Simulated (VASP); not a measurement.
The system is HfH3.

```
Hf H
1.0
     3.72368    0.00000    0.00000
     1.22053    3.51797    0.00000
    -2.47211   -1.75899    2.15881
Hf H
1 3
Direct
  0.00000 0.00000 0.00000
  0.75000 0.25000 0.50000
  0.25000 0.75000 0.50000
  0.50000 0.50000 0.00000
```

| Quantity | Value |
| --- | --- |
| Program | VASP 6.6.1 |
| Task | relaxation of cell and atoms |
| Functional | LDA |
| Potentials or basis | VASP PAW LDA potentials, release 64 (Hf_pv, H) |
| Cutoff | 500 eV |
| k mesh | 11 × 11 × 11 |
| Occupations | fermi-dirac, width 0.1 eV |
| Spin | no spin polarisation |

At the start: pressure -7.9 GPa; volume 7.07 Å³/atom.

Where does the relaxation end?

Over 5 steps the energy falls by 12.7 meV/atom and the volume is 6.65 Å³/atom (-5.9 %); space group I4/mmm (No. 139, to 0.1 Å) before and after.

Step by step:
```csv
step,energy change (eV),largest force (eV/Å),pressure (GPa),volume (Å³)
1,0.0000,0.0000,-7.88,28.28
2,-0.0429,0.0000,-0.80,26.88
3,-0.0438,0.0000,0.45,26.66
4,-0.0484,0.0000,0.27,26.64
5,-0.0508,0.0000,0.05,26.60
```

Final structure:
```xyz
4
Lattice="3.6074 -0.0593 0.0000 1.1264 3.4275 0.0000 -2.3669 -1.6841 2.1397" Properties=species:S:1:pos:R:3 pbc="T T T"
Hf    0.0000    0.0000    0.0000
H     1.8037   -0.0296    1.0698
H     0.5632    1.7137    1.0698
H     2.3669    1.6841    0.0000
```

Caveat: an odd number of electrons without spin polarisation forces a metal; a magnetic or distorted state may lie lower.

Time and hardware: the LDA cell relaxation behind this (4 atoms in its input) took 2.2 min of wall time on one MPI rank of Intel Xeon 8481C. Launch command: `mpirun -np 1 vasp_std > vasp.out`. The host was shared with other jobs.
